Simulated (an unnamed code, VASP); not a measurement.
**One calculation of HfO2, two programs**

Contents of INCAR:

```
SYSTEM = HfO2
ALGO = Normal
EDIFF = 1E-7
ENCUT = 520
GGA = PE
ISIF = 2
ISMEAR = 0
LASPH = .True.
LCHARG = .False.
LREAL = .False.
LWAVE = .False.
NBANDS = 31
NELM = 100
PREC = Accurate
SIGMA = 0.05
```

Contents of KPOINTS:

```
k-points
0
Gamma
  6 6 4
  0 0 0
```

Contents of POSCAR:

```
HfO2
1.0
    3.6043047840      0.0000000000      0.0000000000
    0.0000000000      3.6043047840      0.0000000000
    0.0000000000      0.0000000000      5.2639672632
Hf O
2 4
Direct
    0.5000000000      0.5000000000      0.5000000000
    0.0000000000      0.0000000000      0.0000000000
    0.0000000000      0.4922511694      0.6980059699
    0.5000000000     -0.0077488306      0.8115017803
    0.5000000000     -0.0077488306      0.3115017803
    0.0000000000      0.4922511694      0.1980059699
```

Input for the unnamed code:

```yaml
crystal:
  lattice:
    - [3.604304784, 0.0, 0.0]
    - [0.0, 3.604304784, 0.0]
    - [0.0, 0.0, 5.2639672632]
  atoms:
    - { symbol: Hf, position: [0.5, 0.5, 0.5] }
    - { symbol: Hf, position: [0.0, 0.0, 0.0] }
    - { symbol: O, position: [0.0, 0.4922511694, 0.6980059699] }
    - { symbol: O, position: [0.5, -0.0077488306, 0.8115017803] }
    - { symbol: O, position: [0.5, -0.0077488306, 0.3115017803] }
    - { symbol: O, position: [0.0, 0.4922511694, 0.1980059699] }
basis:
  ecutwfc: 420
kpoints:
  mp_grid: { grid: [6, 6, 4] }
hamiltonian:
  xc: pbe
scf:
  occupations: { method: gaussian, width: 0.05 }
output:
  forces: true
  stress: true
  eigenvalues: true
```

Change from the starting cell: all O atoms moved +0.037 Å, as atom 3 towards its neighbour atom 2 (Hf) at 2.420 Å.

Alike in both runs: task single point; functional PBE; k mesh 6 × 6 × 4; occupations gaussian, width 0.05 eV; no spin polarisation.

|  | VASP | unnamed code |
| --- | --- | --- |
| version | VASP 6.6.1 | unnamed code |
| potentials or method | VASP PAW PBE potentials, release 64 (Hf_pv, O) | scalar-relativistic, plane waves, PAW |
| plane-wave cutoff (eV) | 520 | 420 |
| valence electrons in the cell | 44 | 76 |

|  | VASP | unnamed code | unnamed code less VASP |
| --- | --- | --- | --- |
| gap on the k mesh at the Fermi level (eV) | 4.65 | 4.67 | +0.022 |
| least direct gap on the mesh (eV) | 4.72 | 4.74 | +0.016 |
| pressure (GPa) | -3.0 | 0.2 | +3.14 |
| traceless stress, the component that is largest in VASP (GPa) | -0.14 | -0.08 | +0.060 |
| rms of the force components (eV/Å) | 0.156 | 0.158 | +0.0024 |

Atom by atom the forces differ by 0.023 eV/Å (rms over components). VASP's potentials hold 44 valence electrons a cell and the unnamed code's 76, so a difference there can come from the potentials and not from the codes.

Neither program's run includes spin-orbit coupling.

Cost of the runs:

- unnamed code: 13 s of wall time on 1 thread of an Arm Neoverse V2, started by `dft run input.yaml --threads 1 --pin off --max-ram 2560MiB --backend cpu --events-out ev --progress --plain --runs-dir out`.

Each run was timed once on a shared host, so it is rough. A run may also have computed things that aren't shown. The unnamed code was a development build.
